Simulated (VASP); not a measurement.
Input of a VASP 6.6.1 run:

Contents of INCAR:

```
PREC = Accurate ; ENCUT = 600
EDIFF = 1E-8 ; ISMEAR = 0
SIGMA = 0.01 ; LREAL = F
LASPH = T ; NELM = 80
ALGO = Normal ; ISIF = 3
LWAVE = F ; LCHARG = F
GGA = PS ; NBANDS = 16
IBRION = 6 ; NFREE = 2
POTIM = 0.015 ; NSW = 1
```

File KPOINTS:

```
Automatic mesh
0
Gamma
  10 10 10
```

File POSCAR:

```
GaN
1.0
    0.0000000000      2.2302885187      2.2302885187
    2.2302885187      0.0000000000      2.2302885187
    2.2302885187      2.2302885187      0.0000000000
Ga N
1 1
Direct
    0.0000000000      0.0000000000      0.0000000000
    0.7500000000      0.7500000000      0.7500000000
```

Potentials or basis: VASP PAW PBE potentials, release 64 (Ga_d, N).

Command:

```sh
$ cat potpaw_PBE.64/Ga_d/POTCAR potpaw_PBE.64/N/POTCAR > POTCAR
$ mpirun -np 1 vasp_std > vasp.out
```

**Question.** Predict the elastic constants C11, C12, C44.

**Answer.** 288, 167, 157 GPa.

**Question.** Predict the Voigt bulk modulus.

**Answer.** 207 GPa.

**Question.** What does it give for the highest phonon frequency at Γ, LO-TO splitting left out?

**Answer.** 553 cm⁻¹.

Elastic tensor in Voigt notation (GPa, in the Cartesian axes of the cell as first typed):
```
288 167 167   0   0   0
167 288 167   0   0   0
167 167 288   0   0   0
  0   0   0 157   0   0
  0   0   0   0 157   0
  0   0   0   0   0 157
```

Pressure term: the cell is under a pressure of 4.6 GPa, the mean of the first three numbers on the first "in kB" line of OUTCAR. VASP's IBRION = 6 tables leave the pressure out of the nine constants of the upper-left block (C11, C12, …, C33). This is a convention, and it matters only for a stressed cell: the moduli and the test of stability need the slopes of stress against strain, which include it. So 4.6 GPa was added to those nine, and the others, such as C44, are unchanged. That makes C11 288 GPa in place of 283, and the Voigt bulk modulus 207 GPa in place of 203.

Caveat: the cell is under stress, which shifts elastic constants; the PAW data sets were made with another functional, which shifts forces and pressure a little.

Time and hardware: the PBEsol elastic-constant run behind this (2 atoms in its input) needed 16 min (wall time) on one MPI rank of Intel Xeon Platinum 8488C (Sapphire Rapids). The host was shared with other jobs.
